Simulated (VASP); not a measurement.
Write the native input for VASP 6.6.1 that does the following.

```yaml
Task: single point
Functional: HSE06
Potentials_or_basis: VASP PAW PBE potentials, release 64 (Be, Se, S)
Cutoff: 520 eV
k_mesh: 1 × 1 × 1
Occupations: fermi-dirac, width 0.05 eV
Spin: no spin polarisation
Dipole_correction: no
Grid_for_exact_exchange_PRECFOCK: Fast
Further_INCAR_settings: LREAL = Auto; ALGO = Normal; EDIFF = 1e-06; NBANDS = 166
Share_of_exact_exchange: 0.25
Screening_parameter: 0.2079 1/Å
```

The system is Be16Se7S9.

```
Be Se S
1.0
     9.93035    0.00000    0.00000
     0.00000    9.93035    0.00000
     0.00000    0.00000    9.93035
Be Se S
32 14 18
Cartesian
  9.9173 0.0235 9.9283
  9.9263 0.0313 4.9696
  0.0399 4.9179 0.0455
  9.9167 4.8679 4.9688
  4.9513 0.0265 9.8285
  4.9604 0.0313 4.9758
  5.0088 4.9149 9.8759
  4.9534 4.8680 4.9724
  2.4841 2.4672 9.8282
  2.4760 2.4759 4.9626
  2.4283 7.3856 0.0498
  2.4849 7.5514 4.9825
  7.4497 2.5756 0.0007
  7.4431 2.4614 4.9837
  7.3911 7.4992 9.8734
  7.4482 7.5384 4.9607
  2.4849 0.0294 2.5900
  2.5258 0.0710 7.3787
  2.3801 4.9561 2.4921
  2.4838 4.8716 7.4311
  7.4504 0.0239 2.5899
  7.3907 9.9195 7.3769
  7.4453 4.8737 2.4909
  7.4495 4.8656 7.4295
  9.8705 2.5199 2.5397
  0.0451 2.5165 7.3831
  0.0906 7.4438 2.4957
  9.8644 7.4948 7.3797
  4.9439 2.4707 2.5869
  4.9709 2.4691 7.4239
  5.0203 7.4982 2.5417
  4.9406 7.5457 7.4278
  1.2398 1.2757 1.2714
  1.2391 6.1987 6.1921
  6.2045 1.2631 1.2576
  6.2168 6.1976 1.2469
  6.2036 6.2112 6.2044
  3.7086 3.7110 1.2455
  3.7218 8.7141 1.2573
  8.6859 8.6974 1.2735
  3.7094 6.2105 3.7433
  3.7213 6.1986 8.6723
  8.6746 1.2772 8.6484
  8.6990 6.1982 3.7316
  8.6880 6.1859 8.6851
  1.2538 8.7115 8.6582
  1.2542 1.2666 6.1795
  1.2255 6.1823 1.2626
  6.1934 1.2535 6.1926
  3.7230 3.6738 6.2043
  3.7357 8.7577 6.1922
  8.7021 3.7247 1.2627
  8.6904 3.6842 6.1941
  8.6735 8.7451 6.1770
  3.7213 1.2541 3.7831
  3.7369 1.2648 8.6304
  8.6874 1.2647 3.7708
  1.2238 3.6981 3.7440
  1.2435 3.7085 8.6712
  1.2424 8.7314 3.7606
  6.2162 3.6828 3.7593
  6.2089 3.6992 8.6596
  6.2058 8.7448 3.7720
  6.1888 8.7322 8.6422
```

The input as run:

POSCAR

```
Be16Se7S9
1.0
    9.9303450000      0.0000000000      0.0000000000
    0.0000000000      9.9303450000      0.0000000000
    0.0000000000      0.0000000000      9.9303450000
Be Se S
32 14 18
Direct
    0.9986900000      0.0023680000      0.9997900000
    0.9995880000      0.0031470000      0.5004500000
    0.0040130000      0.4952370000      0.0045820000
    0.9986260000      0.4902020000      0.5003690000
    0.4986080000      0.0026730000      0.9897450000
    0.4995200000      0.0031530000      0.5010730000
    0.5043930000      0.4949410000      0.9945170000
    0.4988110000      0.4902170000      0.5007270000
    0.2501520000      0.2484530000      0.9897160000
    0.2493320000      0.2493260000      0.4997450000
    0.2445290000      0.7437360000      0.0050190000
    0.2502310000      0.7604390000      0.5017450000
    0.7501910000      0.2593620000      0.0000730000
    0.7495350000      0.2478630000      0.5018650000
    0.7442970000      0.7551780000      0.9942640000
    0.7500480000      0.7591290000      0.4995480000
    0.2502280000      0.0029570000      0.2608160000
    0.2543540000      0.0071500000      0.7430490000
    0.2396780000      0.4990910000      0.2509590000
    0.2501200000      0.4905750000      0.7483240000
    0.7502610000      0.0024080000      0.2608090000
    0.7442580000      0.9989100000      0.7428600000
    0.7497490000      0.4907930000      0.2508390000
    0.7501790000      0.4899700000      0.7481590000
    0.9939760000      0.2537600000      0.2557490000
    0.0045420000      0.2534160000      0.7434920000
    0.0091210000      0.7495990000      0.2513240000
    0.9933570000      0.7547370000      0.7431440000
    0.4978580000      0.2488050000      0.2605040000
    0.5005720000      0.2486440000      0.7475950000
    0.5055560000      0.7550840000      0.2559480000
    0.4975250000      0.7598660000      0.7479880000
    0.1248540000      0.1284600000      0.1280360000
    0.1247810000      0.6242210000      0.6235550000
    0.6248000000      0.1271910000      0.1266450000
    0.6260360000      0.6241090000      0.1255640000
    0.6247160000      0.6254770000      0.6247930000
    0.3734570000      0.3737030000      0.1254280000
    0.3747860000      0.8775210000      0.1266100000
    0.8746810000      0.8758360000      0.1282420000
    0.3735410000      0.6254080000      0.3769580000
    0.3747390000      0.6242100000      0.8733140000
    0.8735470000      0.1286190000      0.8709070000
    0.8760020000      0.6241640000      0.3757730000
    0.8748980000      0.6229250000      0.8746050000
    0.1262560000      0.8772610000      0.8718900000
    0.1262950000      0.1275510000      0.6222810000
    0.1234130000      0.6225670000      0.1271420000
    0.6236840000      0.1262320000      0.6236010000
    0.3749070000      0.3699540000      0.6247770000
    0.3761930000      0.8819140000      0.6235670000
    0.8763170000      0.3750830000      0.1271570000
    0.8751310000      0.3710010000      0.6237540000
    0.8734350000      0.8806480000      0.6220340000
    0.3747410000      0.1262870000      0.3809670000
    0.3763070000      0.1273660000      0.8690980000
    0.8748300000      0.1273600000      0.3797260000
    0.1232400000      0.3724030000      0.3770220000
    0.1252230000      0.3734470000      0.8732040000
    0.1251080000      0.8792630000      0.3786930000
    0.6259850000      0.3708660000      0.3785710000
    0.6252410000      0.3725130000      0.8720350000
    0.6249330000      0.8806150000      0.3798480000
    0.6232260000      0.8793480000      0.8702800000
```

INCAR.step1

```
SYSTEM = Be16Se7S9
PREC = Accurate ; ENCUT = 520
EDIFF = 1E-5 ; ISMEAR = -1
SIGMA = 0.05 ; LREAL = Auto
LASPH = .TRUE. ; NELM = 120
ALGO = Normal ; ISIF = 2
LWAVE = .TRUE. ; LCHARG = .FALSE.
NBANDS = 166 ; GGA = PE
GGA_COMPAT = .FALSE.
```

INCAR.step2

```
SYSTEM = Be16Se7S9
PREC = Accurate ; ENCUT = 520
EDIFF = 1E-6 ; ISMEAR = -1
SIGMA = 0.05 ; LREAL = Auto
LASPH = .TRUE. ; NELM = 120
ALGO = Normal ; ISIF = 2
LWAVE = .FALSE. ; LCHARG = .FALSE.
GGA = PE ; LHFCALC = .TRUE.
HFSCREEN = 0.2079 ; PRECFOCK = Fast
NBANDS = 166 ; ISTART = 1
GGA_COMPAT = .FALSE.
```

KPOINTS

```
regular mesh
0
G
  1 1 1
  0 0 0
```

Potentials or basis: VASP PAW PBE potentials, release 64 (Be, Se, S).

Run with:

```console
$ cat potpaw_PBE.64/Be/POTCAR potpaw_PBE.64/Se/POTCAR potpaw_PBE.64/S/POTCAR > POTCAR
$ cp INCAR.step1 INCAR
$ mpirun -np 1 vasp_gam > vasp.out
$ cp INCAR.step2 INCAR
$ mpirun -np 1 vasp_gam > vasp.out
```

Results of the run:

The pressure is 1.3 GPa. The largest force is 0.098 eV/Å and the band gap on the k mesh is 3.52 eV.

Caveat: the k points lie up to 0.63 Å⁻¹ apart; the PAW data sets were made with another functional, which shifts forces and pressure a little.

It took 27 min on 1 thread of Intel Xeon 8259CL (shared host), peak memory 1.2 GiB.
